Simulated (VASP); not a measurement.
Set up this calculation in VASP 6.6.1, as the native input.

```
Task                   : single point
Functional             : LDA
Potentials or basis    : VASP PAW LDA potentials, release 64 (B, N)
Cutoff                 : 600 eV
k mesh                 : 12 × 12 × 4
Occupations            : gaussian, width 0.01 eV
Spin                   : no spin polarisation
Dipole correction      : no
Further INCAR settings : ALGO = Normal; EDIFF = 1e-06; NBANDS = 16
```

The structure of BN lies in POSCAR:

```
BN
1.0
    2.4558887675      0.0000000000      0.0000000000
   -1.2279443838      2.1268617619      0.0000000000
    0.0000000000      0.0000000000      6.5232087768
B N
2 2
Direct
    0.3333333333      0.6666666667      0.2500000000
    0.6666666667      0.3333333333      0.7500000000
    0.3333333333      0.6666666667      0.7500000000
    0.6666666667      0.3333333333      0.2500000000
```

One way to write it, as run:

INCAR

```
ALGO     = Normal         # electronic algorithm
EDIFF    = 1E-6           # SCF threshold, eV
ENCUT    = 600            # plane-wave cutoff, eV
GGA_COMPAT= False        
ISIF     = 2              # what is computed and relaxed
ISMEAR   = 0              # smearing method
LASPH    = True           # aspherical terms in the spheres
LCHARG   = False          # write CHGCAR
LREAL    = False          # projectors in reciprocal space
LWAVE    = False          # write WAVECAR
NBANDS   = 16             # bands
NELM     = 120            # most SCF steps
PREC     = Accurate       # precision mode
SIGMA    = 0.01           # smearing width, eV
```

KPOINTS

```
k-points
0
Gamma
  12 12 4
```

Potentials or basis: VASP PAW LDA potentials, release 64 (B, N).

Launch:

```console
$ cat potpaw_LDA.64/B/POTCAR potpaw_LDA.64/N/POTCAR > POTCAR
$ mpirun -np 1 vasp_std > vasp.out
```

Results of the run:

```yaml
Pressure: 11.0 GPa
Band_gap_on_the_k_mesh: 4.13 eV (least direct gap 4.59 eV)
```

Caveat: the stress differs along the axes, from -0 to 17 GPa.

It took 39 s on 1 thread of Intel Xeon 8481C (shared host), peak memory 0.15 GiB.
